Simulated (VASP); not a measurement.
# ZrS2 (P-3m1) in VASP: further runs

ZrS2 is run at these levels: PBE; tasks: single point.

All numbers are computed with VASP 6.6.1; they aren't measurements. Logs are shortened: lines on timing, memory, paths and dates and some standing lists are left out, and cuts for length are marked.

### Step 1. The cell of the first run

The structure is trigonal, space group P-3m1 (No. 164). Conventional cell: a = 3.691 Å, b = 3.691 Å, c = 6.041 Å, α = 90.00°, β = 90.00°, γ = 120.00°. Zr (site symmetry -3m) has 6 S at 2.57 Å within 3.4 Å. S (site symmetry 3m) has 3 Zr at 2.57 Å within 3.4 Å.

### Step 2. Single point, PBE

File INCAR:

```
ALGO = Normal
EDIFF = 1E-6
ENCUT = 500
GGA = PE
GGA_COMPAT = False
ISIF = 2
ISMEAR = 1
LASPH = True
LCHARG = False
LREAL = False
LWAVE = False
NBANDS = 19
NELM = 120
PREC = Accurate
SIGMA = 0.01
```

File KPOINTS:

```
k-points
0
Gamma
  6 6 4
```

File POSCAR:

```
ZrS2
1.0
    3.6913830000      0.0000000000      0.0000000000
   -1.8456910000      3.1968310000      0.0000000000
    0.0000000000      0.0000000000      6.0410770000
Zr S
1 2
Direct
    0.0000000000      0.0000000000      0.0000000000
    0.6666666667      0.3333333333      0.7620900000
    0.3333333333      0.6666666667      0.2379100000
```

Potentials or basis: VASP PAW PBE potentials, release 64 (Zr_sv, S).

Command:

```console
cat potpaw_PBE.64/Zr_sv/POTCAR potpaw_PBE.64/S/POTCAR > POTCAR
mpirun -np 1 vasp_std > vasp.out
```

OUTCAR:

```text
EDIFF = 1E-6
   ENCUT = 500
   GGA = PE
   ISIF = 2
   ISMEAR = 1
   LASPH = True
   LREAL = False
   NELM = 120
   PREC = Accurate

 ion  position               nearest neighbor table
   1  0.000  0.000  0.000-   3 2.57   2 2.57   3 2.57   2 2.57   2 2.57   3 2.57
   2  0.667  0.333  0.762-   1 2.57   1 2.57   1 2.57
   3  0.333  0.667  0.238-   1 2.57   1 2.57   1 2.57

  LATTYP: Found a hexagonal cell.
 ALAT       =     3.6913830000
 C/A-ratio  =     1.6365348705

  Lattice vectors:

 A1 = (   3.6913830000,   0.0000000000,   0.0000000000)
 A2 = (  -1.8456910000,   3.1968310000,   0.0000000000)
 A3 = (   0.0000000000,   0.0000000000,   6.0410770000)

Analysis of symmetry for initial positions (statically):
=====================================================================
 Subroutine PRICEL returns:
 Original cell was already a primitive cell.

 Routine SETGRP: Setting up the symmetry group for a
 hexagonal supercell.

 Subroutine GETGRP returns: Found 12 space group operations
 (whereof 12 operations were pure point group operations)
 out of a pool of 24 trial point group operations.

The static configuration has the point symmetry D_3d.

Analysis of symmetry for dynamics (positions and initial velocities):
=====================================================================
 Subroutine PRICEL returns:
 Original cell was already a primitive cell.

 Routine SETGRP: Setting up the symmetry group for a
 hexagonal supercell.

 Subroutine GETGRP returns: Found 12 space group operations
 (whereof 12 operations were pure point group operations)
 out of a pool of 24 trial point group operations.

The dynamic configuration has the point symmetry D_3d.

 Subroutine INISYM returns: Found 12 space group operations
 (whereof 12 operations are pure point group operations),
 and found     1 'primitive' translations

----------------------------------------------------------------------------------------

                                     Primitive cell

  volume of cell :      71.2891

  direct lattice vectors                    reciprocal lattice vectors
     3.691383000  0.000000000  0.000000000     0.270901177  0.156404847  0.000000000
    -1.845691000  3.196831000  0.000000000     0.000000000  0.312809779  0.000000000
     0.000000000  0.000000000  6.041077000     0.000000000  0.000000000  0.165533397

  length of vectors
     3.691383000  3.691382358  6.041077000     0.312809725  0.312809779  0.165533397

  position of ions in fractional coordinates (direct lattice)
     0.000000000  0.000000000  0.000000000
     0.666666667  0.333333333  0.762090000
     0.333333333  0.666666667  0.237910000

  ion indices of the primitive-cell ions
   primitive index   ion index
                 1           1
                 2           2
                 3           3

----------------------------------------------------------------------------------------

 KPOINTS: k-points

Automatic generation of k-mesh.
 Grid dimensions read from file:
 generate k-points for:    6    6    4

 Generating k-lattice:

  Cartesian coordinates                     Fractional coordinates (reciprocal lattice)
     0.045150196  0.026067475  0.000000000     0.166666667  0.000000000  0.000000000
     0.000000000  0.052134963  0.000000000     0.000000000  0.166666667  0.000000000
     0.000000000  0.000000000  0.041383349     0.000000000  0.000000000  0.250000000

  Length of vectors
     0.052134954  0.052134963  0.041383349

  Shift w.r.t. Gamma in fractional coordinates (k-lattice)
     0.000000000  0.000000000  0.000000000

 Subroutine IBZKPT returns following result:
 ===========================================

 Found     24 irreducible k-points:

 Following reciprocal coordinates:
            Coordinates               Weight
  0.000000  0.000000  0.000000      1.000000
  0.166667 -0.000000  0.000000      6.000000
  0.333333 -0.000000  0.000000      6.000000
  0.500000  0.000000  0.000000      3.000000
  0.166667  0.166667  0.000000      6.000000
  0.333333  0.166667  0.000000     12.000000
[... 16 lines left out ...]
  0.333333  0.166667  0.500000     12.000000
  0.333333  0.333333  0.500000      2.000000
   k-points           NKPTS =     24   k-points in BZ     NKDIM =     24   number of bands    NBANDS=     19
   number of dos      NEDOS =    301   number of ions     NIONS =      3
   total plane-waves  NPLWV =  37632
   dimension x,y,z NGX =    28 NGY =   28 NGZ =   48
   dimension x,y,z NGXF=    56 NGYF=   56 NGZF=   96
   ions per type =               1   2
   NGX,Y,Z   is equivalent  to a cutoff of  12.61, 12.61, 13.21 a.u.
   NGXF,Y,Z  is equivalent  to a cutoff of  25.22, 25.22, 26.42 a.u.
 SYSTEM =  unknown system
   PREC   = accura    normal or accurate (medium, high low for compatibility)
   ISTART =      0    job   : 0-new  1-cont  2-samecut
   ICHARG =      2    charge: 1-file 2-atom 10-const
   ISPIN  =      1    spin polarized calculation?
   LNONCOLLINEAR =      F non collinear calculations
   LSORBIT =      F    spin-orbit coupling
   LASPH  =      T    aspherical Exc in radial PAW
   ENCUT  =  500.0 eV  36.75 Ry    6.06 a.u.   6.73  6.73 11.01*2*pi/ulx,y,z
   NELM   =    120;   NELMIN=  2; NELMDL= -5     # of ELM steps
   EDIFF  = 0.1E-05   stopping-criterion for ELM
   LREAL  =      F    real-space projection
   EDIFFG = 0.1E-04   stopping-criterion for IOM
   NSW    =      0    number of steps for IOM
   IBRION =     -1    ionic relax: 0-MD 1-quasi-New 2-CG
   NFREE  =      0    steps in history (QN), initial steepest desc. (CG)
   ISIF   =      2    stress and relaxation
   ISYM   =      2    0-nonsym 1-usesym 2-fastsym
   POTIM  = 0.5000    time-step for ionic-motion
   TEBEG  =    0.0;   TEEND  =   0.0 temperature during run
   PSTRESS=    0.0 pullay stress
   NELECT =      24.0000    total number of electrons
   NUPDOWN=      -1.0000    fix difference up-down
   EMIN   =  10.00;   EMAX   =-10.00  energy-range for DOS
   EFERMI =   0.00;   METHOD = LEGACY
   ISMEAR =     1;   SIGMA  =   0.01  broadening in eV -4-tet -1-fermi 0-gaus
   EFERMI_NEDOS =   21; number of points for ismear=-14 and -15
   IALGO  =     38    algorithm
   IMIX   =      4    mixing-type and parameters
     AMIX     =   0.40;   BMIX     =  1.00
     AMIX_MAG =   1.60;   BMIX_MAG =  1.00
  volume/ion in A,a.u.               =      23.76       160.36
  Fermi-wavevector in a.u.,A,eV,Ry     =   1.138861  2.152136 17.646827  1.297005
  Thomas-Fermi vector in A             =   2.275565
   LORBIT       =      0    0 simple, 1 ext, 2 COOP (PROOUT), +10 PAW based schemes
   GGA     = PE    functional components
   LHFCALC =     F    Hartree Fock is set to
   AEXX    =    0.0000 exact exchange contribution
   IVDW    =     0    specifies the selected vdW correction
   LEPSILON=     F    determine dielectric tensor
   LRPA    =     F    only Hartree local field effects (RPA)
 non-spin polarized calculation
 Methfessel and Paxton  Order N= 1 SIGMA  =   0.01
  energy-cutoff  :      500.00
  volume of cell :       71.29
 maximum number of plane-waves:      1834
 NGX is ok and might be reduce to    28

 number of electron      23.9999999 magnetization

 Free energy of the ion-electron system (eV)
  ---------------------------------------------------
  ext. energy  EPLUGINS =         0.00000000
  ---------------------------------------------------
  free energy    TOTEN  =       -21.41730947 eV

  energy without entropy =      -21.41730947  energy(sigma->0) =      -21.41730947

 E-fermi :   4.1702     XC(G=0):  -9.3226

 val. band max:        4.0703168754   @ k =   0.0000   0.0000   0.0000
 cond. band min:       5.1449697129   @ k =   0.5000   0.0000   0.5000
 fundamental gap:      1.0746528375
 Fermi energy:         4.1701721305

 k-point     1 :       0.0000    0.0000    0.0000
  band No.  band energies     occupation
      1     -44.8726      2.00000
      2     -22.9312      2.00000
      3     -22.7798      2.00000
      4     -22.7798      2.00000
      5      -8.4430      2.00000
      6      -7.0514      2.00000
[... 11 lines left out ...]
     18       9.8953      0.00000
     19      10.0227      0.00000

 k-point     2 :       0.1667   -0.0000    0.0000
  band No.  band energies     occupation
      1     -44.8683      2.00000
      2     -22.9179      2.00000
      3     -22.8423      2.00000
      4     -22.7932      2.00000
      5      -8.1772      2.00000
      6      -7.1166      2.00000
[... 11 lines left out ...]
     18      10.9541      0.00000
     19      11.5715      0.00000

 k-point     3 :       0.3333   -0.0000    0.0000
  band No.  band energies     occupation
      1     -44.8596      2.00000
      2     -22.9654      2.00000
      3     -22.8902      2.00000
      4     -22.8200      2.00000
      5      -7.6355      2.00000
      6      -7.1959      2.00000
[... 11 lines left out ...]
     18      11.5840      0.00000
     19      12.3392      0.00000

 k-point     4 :       0.5000    0.0000    0.0000
  band No.  band energies     occupation
      1     -44.8552      2.00000
      2     -23.0251      2.00000
      3     -22.8768      2.00000
      4     -22.8333      2.00000
      5      -7.4907      2.00000
      6      -7.0627      2.00000
[... 11 lines left out ...]
     18      10.8399      0.00000
     19      12.0627      0.00000

 k-point     5 :       0.1667    0.1667    0.0000
  band No.  band energies     occupation
      1     -44.8618      2.00000
      2     -22.9225      2.00000
      3     -22.8982      2.00000
      4     -22.8251      2.00000
      5      -7.7517      2.00000
      6      -7.2056      2.00000
[... 11 lines left out ...]
     18      12.3261      0.00000
     19      12.9842      0.00000

 k-point     6 :       0.3333    0.1667    0.0000
  band No.  band energies     occupation
      1     -44.8552      2.00000
      2     -22.9929      2.00000
      3     -22.8782      2.00000
      4     -22.8653      2.00000
      5      -7.3886      2.00000
      6      -7.1716      2.00000
[... 11 lines left out ...]
     18      12.0085      0.00000
     19      12.4208      0.00000

 k-point     7 :       0.3333    0.3333    0.0000
  band No.  band energies     occupation
      1     -44.8531      2.00000
      2     -22.9482      2.00000
      3     -22.9482      2.00000
      4     -22.8709      2.00000
      5      -7.2082      2.00000
      6      -7.2082      2.00000
[... 11 lines left out ...]
     18      11.9863      0.00000
     19      13.8261      0.00000

 k-point     8 :       0.0000    0.0000    0.2500
  band No.  band energies     occupation
      1     -44.8726      2.00000
      2     -22.9314      2.00000
      3     -22.7798      2.00000
      4     -22.7798      2.00000
      5      -8.3596      2.00000
      6      -7.1851      2.00000
[... 256 lines left out ...]
 k-point    20 :       0.3333   -0.0000    0.5000
  band No.  band energies     occupation
      1     -44.8596      2.00000
      2     -22.9654      2.00000
      3     -22.8904      2.00000
      4     -22.8200      2.00000
      5      -7.5773      2.00000
      6      -7.2553      2.00000
[... 11 lines left out ...]
     18      10.9546      0.00000
     19      11.8536      0.00000

 k-point    21 :       0.5000    0.0000    0.5000
  band No.  band energies     occupation
      1     -44.8552      2.00000
      2     -23.0250      2.00000
      3     -22.8770      2.00000
      4     -22.8333      2.00000
      5      -7.5544      2.00000
      6      -6.9801      2.00000
[... 11 lines left out ...]
     18      10.4949      0.00000
     19      11.3475      0.00000

 k-point    22 :       0.1667    0.1667    0.5000
  band No.  band energies     occupation
      1     -44.8618      2.00000
      2     -22.9224      2.00000
      3     -22.8984      2.00000
      4     -22.8251      2.00000
      5      -7.5981      2.00000
      6      -7.3758      2.00000
[... 11 lines left out ...]
     18      12.5889      0.00000
     19      12.6752      0.00000

 k-point    23 :       0.3333    0.1667    0.5000
  band No.  band energies     occupation
      1     -44.8552      2.00000
      2     -22.9929      2.00000
      3     -22.8784      2.00000
      4     -22.8653      2.00000
      5      -7.4289      2.00000
      6      -7.1248      2.00000
[... 11 lines left out ...]
     18      11.3064      0.00000
     19      12.0722      0.00000

 k-point    24 :       0.3333    0.3333    0.5000
  band No.  band energies     occupation
      1     -44.8531      2.00000
      2     -22.9482      2.00000
      3     -22.9482      2.00000
      4     -22.8710      2.00000
      5      -7.2103      2.00000
      6      -7.2103      2.00000
[... 11 lines left out ...]
     18      12.3889      0.00000
     19      12.7492      0.00000

------------------------ aborting loop because EDIFF is reached ----------------------------------------

  FORCE on cell =-STRESS in cart. coord.  units (eV):
  Direction    XX          YY          ZZ          XY          YZ          ZX
  --------------------------------------------------------------------------------------
  -------------------------------------------------------------------------------------
  Total        0.0785866      0.0785866      0.5095655      0.0000000      0.0000000     -0.0000000
  in kB        1.7661849      1.7661844     11.4521600      0.0000003      0.0000000     -0.0000000
  external PRESSURE =       4.9948431 kB  Pullay stress =       0.0000000 kB

 VOLUME and BASIS-vectors are now :
 -----------------------------------------------------------------------------
  energy-cutoff  :      500.00
  volume of cell :       71.29
      direct lattice vectors                 reciprocal lattice vectors
     3.691383000  0.000000000  0.000000000     0.270901177  0.156404847  0.000000000
    -1.845691000  3.196831000  0.000000000     0.000000000  0.312809779  0.000000000
     0.000000000  0.000000000  6.041077000     0.000000000  0.000000000  0.165533397

 POSITION                                       TOTAL-FORCE (eV/Angst)
 -----------------------------------------------------------------------------------
      0.00000      0.00000      0.00000        -0.000000     -0.000000      0.000000
      1.84569      1.06561      4.60384         0.000000      0.000000     -0.044651
      0.00000      2.13122      1.43723         0.000000     -0.000000      0.044651
 -----------------------------------------------------------------------------------
    total drift:                                0.000000      0.000000     -0.000000

  FREE ENERGIE OF THE ION-ELECTRON SYSTEM (eV)
  ---------------------------------------------------
  free  energy   TOTEN  =       -21.4173094736 eV

  energy  without entropy=      -21.4173094736  energy(sigma->0) =      -21.41730947
```

Wall time 31 s (1 thread of Intel Xeon 8259CL, shared host); peak memory 0.19 GiB.

Results:

```
Free energy            : -21.4173 eV
Pressure               : 0.5 GPa
Largest force          : 0.045 eV/Å
Band gap on the k mesh : 1.07 eV (least direct gap 1.64 eV)
```

Forces on the atoms (eV/Å):
```
Zr   0.000  0.000  0.000
S    0.000  0.000 -0.045
S    0.000  0.000  0.045
```

Stress tensor (GPa, compression positive):
```
0.18 0.00 0.00
0.00 0.18 0.00
0.00 0.00 1.15
```

Levels at points of the mesh, in eV from the valence-band top:
```csv
k point,band 10,band 11,band 12,band 13,band 14,band 15
"(0.00, 0.00, 0.00)",-0.04,-0.04,0.00,1.64,1.64,2.48
"(0.50, 0.00, 0.00)",-2.30,-1.60,-1.11,1.24,3.29,3.55
"(0.00, 0.00, 0.50)",-1.52,-0.14,-0.14,1.61,1.61,2.79
"(0.50, 0.00, 0.50)",-2.16,-0.92,-0.75,1.07,3.29,3.55
```

Caveat: this functional lacks dispersion, which binds layers or chains, so the pressure and a relaxed spacing across them are unreliable.

(Part 1 of 2 ends here.)
